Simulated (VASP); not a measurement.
# GaP (F-43m) in VASP: single point with PBE

Aim: the single point of GaP with PBE.

All numbers are computed with VASP 6.6.1; they aren't measurements. Logs are shortened: lines on timing, memory, paths and dates and some standing lists are left out, and cuts for length are marked.

**1. The cell of the first run**

The structure is cubic, space group F-43m (No. 216). Conventional cell: a = 5.452 Å, b = 5.452 Å, c = 5.452 Å, α = 90.00°, β = 90.00°, γ = 90.00°. Ga (site symmetry -43m) has 4 P at 2.36 Å within 3.1 Å. Within 3.1 Å of P (site symmetry -43m) lie 4 Ga at 2.36 Å.

**2. Single point, PBE**

The input, INCAR:

```
PREC = Accurate
ENCUT = 500
EDIFF = 1E-6
ISMEAR = 0
SIGMA = 0.01
LREAL = Auto
LASPH = T
NELM = 120
ALGO = Normal
ISIF = 2
LWAVE = F
LCHARG = F
GGA = PE
NBANDS = 166
GGA_COMPAT = F
```

The input, KPOINTS:

```
regular mesh
0
Gamma
  1 1 1
```

The input, POSCAR:

```
GaP
1.0
   -5.4516250000      5.4516250000     -5.4516250000
    5.4516250000      5.4516250000      5.4516250000
    5.4516250000     -5.4516250000     -5.4516250000
Ga P
16 16
Direct
    0.0000000000      0.0000000000      0.0000000000
    0.0000000000      0.2500000000      0.7500000000
    0.0000000000      0.5000000000      0.5000000000
    0.0000000000      0.7500000000      0.2500000000
    0.2500000000      0.0000000000      0.7500000000
    0.2500000000      0.2500000000      0.5000000000
    0.2500000000      0.5000000000      0.2500000000
    0.2500000000      0.7500000000      0.0000000000
    0.5000000000      0.0000000000      0.5000000000
    0.5000000000      0.2500000000      0.2500000000
    0.5000000000      0.5000000000      0.0000000000
    0.5000000000      0.7500000000      0.7500000000
    0.7500000000      0.0000000000      0.2500000000
    0.7500000000      0.2500000000      0.0000000000
    0.7500000000      0.5000000000      0.7500000000
    0.7500000000      0.7500000000      0.5000000000
    0.0000000000      0.0000000000      0.7500000000
    0.0000000000      0.2500000000      0.5000000000
    0.0000000000      0.5000000000      0.2500000000
    0.0000000000      0.7500000000      0.0000000000
    0.2500000000      0.0000000000      0.5000000000
    0.2500000000      0.2500000000      0.2500000000
    0.2500000000      0.5000000000      0.0000000000
    0.2500000000      0.7500000000      0.7500000000
    0.5000000000      0.0000000000      0.2500000000
    0.5000000000      0.2500000000      0.0000000000
    0.5000000000      0.5000000000      0.7500000000
    0.5000000000      0.7500000000      0.5000000000
    0.7500000000      0.0000000000      0.0000000000
    0.7500000000      0.2500000000      0.7500000000
    0.7500000000      0.5000000000      0.5000000000
    0.7500000000      0.7500000000      0.2500000000
```

Potentials or basis: VASP PAW PBE potentials, release 64 (Ga_d, P).

Started as:

```
> cat potpaw_PBE.64/Ga_d/POTCAR potpaw_PBE.64/P/POTCAR > POTCAR
> mpirun -np 1 vasp_gam > vasp.out
```

OUTCAR:

```text
PREC = Accurate
   ENCUT = 500
   EDIFF = 1E-6
   ISMEAR = 0
   LREAL = Auto
   LASPH = T
   NELM = 120
   ISIF = 2
   GGA = PE

 ion  position               nearest neighbor table
   1  0.000  0.000  0.000-  17 2.36  20 2.36  22 2.36  29 2.36
   2  0.000  0.250  0.750-  17 2.36  18 2.36  23 2.36  30 2.36
   3  0.000  0.500  0.500-  18 2.36  19 2.36  24 2.36  31 2.36
   4  0.000  0.750  0.250-  19 2.36  20 2.36  21 2.36  32 2.36
   5  0.250  0.000  0.750-  17 2.36  21 2.36  24 2.36  26 2.36
   6  0.250  0.250  0.500-  18 2.36  21 2.36  22 2.36  27 2.36
[... 24 lines left out ...]
  31  0.750  0.500  0.500-   3 2.36  10 2.36  15 2.36  16 2.36
  32  0.750  0.750  0.250-   4 2.36  11 2.36  13 2.36  16 2.36

  LATTYP: Found a body centered cubic cell.
 ALAT       =    10.9032500000

  Lattice vectors:

 A1 = (  -5.4516250000,   5.4516250000,  -5.4516250000)
 A2 = (   5.4516250000,   5.4516250000,   5.4516250000)
 A3 = (   5.4516250000,  -5.4516250000,  -5.4516250000)

Analysis of symmetry for initial positions (statically):
=====================================================================
 Subroutine PRICEL returns following result:

  LATTYP: Found a face centered cubic cell.
 ALAT       =     5.4516250000

  Lattice vectors:

 A1 = (   2.7258125000,   0.0000000000,   2.7258125000)
 A2 = (   0.0000000000,  -2.7258125000,   2.7258125000)
 A3 = (   2.7258125000,  -2.7258125000,   0.0000000000)

  16 primitive cells build up your supercell.

 Routine SETGRP: Setting up the symmetry group for a
 body centered cubic supercell.

 Subroutine GETGRP returns: Found 24 space group operations
 (whereof 24 operations were pure point group operations)
 out of a pool of 48 trial point group operations.

The static configuration has the point symmetry T_d .

Analysis of symmetry for dynamics (positions and initial velocities):
=====================================================================
 Subroutine PRICEL returns following result:

  LATTYP: Found a face centered cubic cell.
 ALAT       =     5.4516250000

  Lattice vectors:

 A1 = (   2.7258125000,   0.0000000000,   2.7258125000)
 A2 = (   0.0000000000,  -2.7258125000,   2.7258125000)
 A3 = (   2.7258125000,  -2.7258125000,   0.0000000000)

  16 primitive cells build up your supercell.

 Routine SETGRP: Setting up the symmetry group for a
 body centered cubic supercell.

 Subroutine GETGRP returns: Found 24 space group operations
 (whereof 24 operations were pure point group operations)
 out of a pool of 48 trial point group operations.

The dynamic configuration has the point symmetry T_d .

 Subroutine INISYM returns: Found 24 space group operations
 (whereof 24 operations are pure point group operations),
 and found    16 'primitive' translations

----------------------------------------------------------------------------------------

                                     Primitive cell

  volume of cell :      40.5059

  direct lattice vectors                    reciprocal lattice vectors
     2.725812500  0.000000000  2.725812500     0.183431546  0.183431546  0.183431546
     0.000000000 -2.725812500  2.725812500    -0.183431546 -0.183431546  0.183431546
     2.725812500 -2.725812500  0.000000000     0.183431546 -0.183431546 -0.183431546

  length of vectors
     3.854881006  3.854881006  3.854881006     0.317712757  0.317712757  0.317712757

  position of ions in fractional coordinates (direct lattice)
     0.000000000  0.000000000  0.000000000
     0.250000000  0.250000000  0.250000000

  ion indices of the primitive-cell ions
   primitive index   ion index
                 1           1
                 2          17

----------------------------------------------------------------------------------------

 KPOINTS: regular mesh

Automatic generation of k-mesh.
 Grid dimensions read from file:
 generate k-points for:    1    1    1

 Generating k-lattice:

  Cartesian coordinates                     Fractional coordinates (reciprocal lattice)
     0.000000000  0.091715773 -0.091715773     1.000000000  0.000000000  0.000000000
     0.091715773  0.091715773  0.000000000     0.000000000  1.000000000  0.000000000
     0.091715773  0.000000000 -0.091715773     0.000000000  0.000000000  1.000000000

  Length of vectors
     0.129705690  0.129705690  0.129705690

  Shift w.r.t. Gamma in fractional coordinates (k-lattice)
     0.000000000  0.000000000  0.000000000

 Subroutine IBZKPT returns following result:
 ===========================================

 Found      1 irreducible k-points:

 Following reciprocal coordinates:
            Coordinates               Weight
  0.000000  0.000000  0.000000      1.000000
   k-points           NKPTS =      1   k-points in BZ     NKDIM =      1   number of bands    NBANDS=    166
   number of dos      NEDOS =    301   number of ions     NIONS =     32
   total plane-waves  NPLWV = 343000
   dimension x,y,z NGX =    70 NGY =   70 NGZ =   70
   dimension x,y,z NGXF=   140 NGYF=  140 NGZF=  140
   ions per type =              16  16
   NGX,Y,Z   is equivalent  to a cutoff of  12.32, 12.32, 12.32 a.u.
   NGXF,Y,Z  is equivalent  to a cutoff of  24.65, 24.65, 24.65 a.u.
 SYSTEM =  unknown system
   PREC   = accura    normal or accurate (medium, high low for compatibility)
   ISTART =      0    job   : 0-new  1-cont  2-samecut
   ICHARG =      2    charge: 1-file 2-atom 10-const
   ISPIN  =      1    spin polarized calculation?
   LNONCOLLINEAR =      F non collinear calculations
   LSORBIT =      F    spin-orbit coupling
   LASPH  =      T    aspherical Exc in radial PAW
   ENCUT  =  500.0 eV  36.75 Ry    6.06 a.u.  17.22 17.22 17.22*2*pi/ulx,y,z
   NELM   =    120;   NELMIN=  2; NELMDL= -5     # of ELM steps
   EDIFF  = 0.1E-05   stopping-criterion for ELM
   LREAL  =      T    real-space projection
   EDIFFG = 0.1E-04   stopping-criterion for IOM
   NSW    =      0    number of steps for IOM
   IBRION =     -1    ionic relax: 0-MD 1-quasi-New 2-CG
   NFREE  =      0    steps in history (QN), initial steepest desc. (CG)
   ISIF   =      2    stress and relaxation
   ISYM   =      2    0-nonsym 1-usesym 2-fastsym
   POTIM  = 0.5000    time-step for ionic-motion
   TEBEG  =    0.0;   TEEND  =   0.0 temperature during run
   PSTRESS=    0.0 pullay stress
   NELECT =     288.0000    total number of electrons
   NUPDOWN=      -1.0000    fix difference up-down
   EMIN   =  10.00;   EMAX   =-10.00  energy-range for DOS
   EFERMI =   0.00;   METHOD = LEGACY
   ISMEAR =     0;   SIGMA  =   0.01  broadening in eV -4-tet -1-fermi 0-gaus
   EFERMI_NEDOS =   21; number of points for ismear=-14 and -15
   IALGO  =     38    algorithm
   IMIX   =      4    mixing-type and parameters
     AMIX     =   0.40;   BMIX     =  1.00
     AMIX_MAG =   1.60;   BMIX_MAG =  1.00
  volume/ion in A,a.u.               =      20.25       136.67
  Fermi-wavevector in a.u.,A,eV,Ry     =   1.249280  2.360796 21.234610  1.560700
  Thomas-Fermi vector in A             =   2.383328
   LORBIT       =      0    0 simple, 1 ext, 2 COOP (PROOUT), +10 PAW based schemes
   GGA     = PE    functional components
   LHFCALC =     F    Hartree Fock is set to
   AEXX    =    0.0000 exact exchange contribution
   IVDW    =     0    specifies the selected vdW correction
   LEPSILON=     F    determine dielectric tensor
   LRPA    =     F    only Hartree local field effects (RPA)
 non-spin polarized calculation
 Gauss-broadening in eV      SIGMA  =   0.01
  energy-cutoff  :      500.00
  volume of cell :      648.09
 maximum number of plane-waves:      8208
 NGX is ok and might be reduce to    70

 number of electron     287.9999724 magnetization

 Free energy of the ion-electron system (eV)
  ---------------------------------------------------
  ext. energy  EPLUGINS =         0.00000000
  ---------------------------------------------------
  free energy    TOTEN  =      -142.23447622 eV

  energy without entropy =     -142.23447622  energy(sigma->0) =     -142.23447622

 E-fermi :   4.8050     XC(G=0):  -9.8003

 val. band max:        4.7176542825   @ k =   0.0000   0.0000   0.0000
 cond. band min:       6.3326291834   @ k =   0.0000   0.0000   0.0000
 fundamental gap:      1.6149749009
 Fermi energy:         4.8049823417

 k-point     1 :       0.0000    0.0000    0.0000
  band No.  band energies     occupation
      1     -10.0199      2.00000
      2     -10.0199      2.00000
      3     -10.0199      2.00000
      4      -9.9788      2.00000
      5      -9.9788      2.00000
      6      -9.9788      2.00000
[... 148 lines left out ...]
    155       7.8504      0.00000
    156       7.8504      0.00000
 [bands above 156 left out]

------------------------ aborting loop because EDIFF is reached ----------------------------------------

  FORCE on cell =-STRESS in cart. coord.  units (eV):
  Direction    XX          YY          ZZ          XY          YZ          ZX
  --------------------------------------------------------------------------------------
  -------------------------------------------------------------------------------------
  Total       12.6253119     12.6253119     12.6253119      0.0000000     -0.0000000     -0.0000000
  in kB       31.2115103     31.2115103     31.2115103      0.0000000     -0.0000000     -0.0000000
  external PRESSURE =      31.2115103 kB  Pullay stress =       0.0000000 kB

 VOLUME and BASIS-vectors are now :
 -----------------------------------------------------------------------------
  energy-cutoff  :      500.00
  volume of cell :      648.09
      direct lattice vectors                 reciprocal lattice vectors
    -5.451625000  5.451625000 -5.451625000     0.000000000  0.091715773 -0.091715773
     5.451625000  5.451625000  5.451625000     0.091715773  0.091715773  0.000000000
     5.451625000 -5.451625000 -5.451625000     0.091715773  0.000000000 -0.091715773

 POSITION                                       TOTAL-FORCE (eV/Angst)
 -----------------------------------------------------------------------------------
      0.00000      0.00000      0.00000         0.000000      0.000000     -0.000000
      5.45162     -2.72581     -2.72581         0.000000     -0.000000      0.000000
      5.45162      0.00000      0.00000         0.000000      0.000000     -0.000000
      5.45162      2.72581      2.72581         0.000000     -0.000000      0.000000
      2.72581     -2.72581     -5.45162         0.000000      0.000000      0.000000
      2.72581      0.00000     -2.72581         0.000000      0.000000     -0.000000
[... 24 lines left out ...]
      1.36291      4.08872     -4.08872        -0.000000      0.000000     -0.000000
      1.36291      6.81453     -1.36291        -0.000000     -0.000000     -0.000000
 -----------------------------------------------------------------------------------
    total drift:                                0.000040      0.000040     -0.000040

  FREE ENERGIE OF THE ION-ELECTRON SYSTEM (eV)
  ---------------------------------------------------
  free  energy   TOTEN  =      -142.2344762241 eV

  energy  without entropy=     -142.2344762241  energy(sigma->0) =     -142.23447622
```

Wall time 6.4 min (1 thread of Intel Xeon 8481C, shared host); peak memory 0.66 GiB.

What came out:

```yaml
Free_energy: -142.2345 eV
Pressure: 3.1 GPa
Band_gap_on_the_k_mesh: 1.61 eV
```

Levels at points of the mesh, in eV from the valence-band top:
| k point | band 141 | band 142 | band 143 | band 144 | band 145 | band 146 | band 147 | band 148 |
| --- | --- | --- | --- | --- | --- | --- | --- | --- |
| (0.00, 0.00, 0.00) | -1.21 | 0.00 | 0.00 | 0.00 | 1.61 | 1.61 | 1.61 | 1.78 |

Caveat: the k points lie up to 0.81 Å⁻¹ apart, too coarse for converged energies, forces and pressures; an odd mesh through Γ misses points on the zone boundary, where band edges can lie.
